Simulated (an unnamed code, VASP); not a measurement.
## Rh: VASP beside the unnamed code

```xyz
1
Lattice="0.0000 1.8192 1.9150 1.8192 0.0000 1.9150 1.8192 1.8192 0.0000" Properties=species:S:1:pos:R:3 pbc="T T T"
Rh    0.0000    0.0000    0.0000
```

Change from the starting cell: strain -0.050 along x and y, +0.000 along z, atoms carried along.

Alike in both runs: task single point; functional PBE; k mesh 26 × 26 × 26; occupations gaussian, width 0.15 eV; no spin polarisation.

|  | VASP | unnamed code |
| --- | --- | --- |
| version | VASP 6.6.1 | unnamed code |
| potentials or method | VASP PAW PBE potentials, release 64 (Rh_pv) | scalar-relativistic, plane waves, PAW |
| plane-wave cutoff (eV) | 520 | 420 |
| valence electrons in the cell | 15 | 17 |

```csv
,VASP,unnamed code,unnamed code less VASP
gap on the k mesh at the Fermi level (eV),none,none,-
pressure (GPa),34.9,35.0,+0.04
"traceless stress, the component that is largest in VASP (GPa)",-11.00,-11.02,-0.021
```

A gap of «none» marks a metal or a gap that the smearing closes. Both programs put the cell under a high pressure, so it lies far from rest at this level. With one functional, cell and mesh, what is left measures potentials, basis and numerics. VASP's potentials hold 15 valence electrons a cell and the unnamed code's 17, so a difference there can come from the potentials and not from the codes.

Time and hardware:

- unnamed code: 8.3 s of wall time on 2 threads of an Intel Xeon at 2.7 GHz, started by `dft run input.yaml --threads 2 --pin off --max-ram 5120MiB --backend cpu --events-out ev --progress --plain --runs-dir out`.

Each run was timed once on a host shared with other jobs, which can slow it. A time includes anything else that the run computed. The unnamed code was a development build.
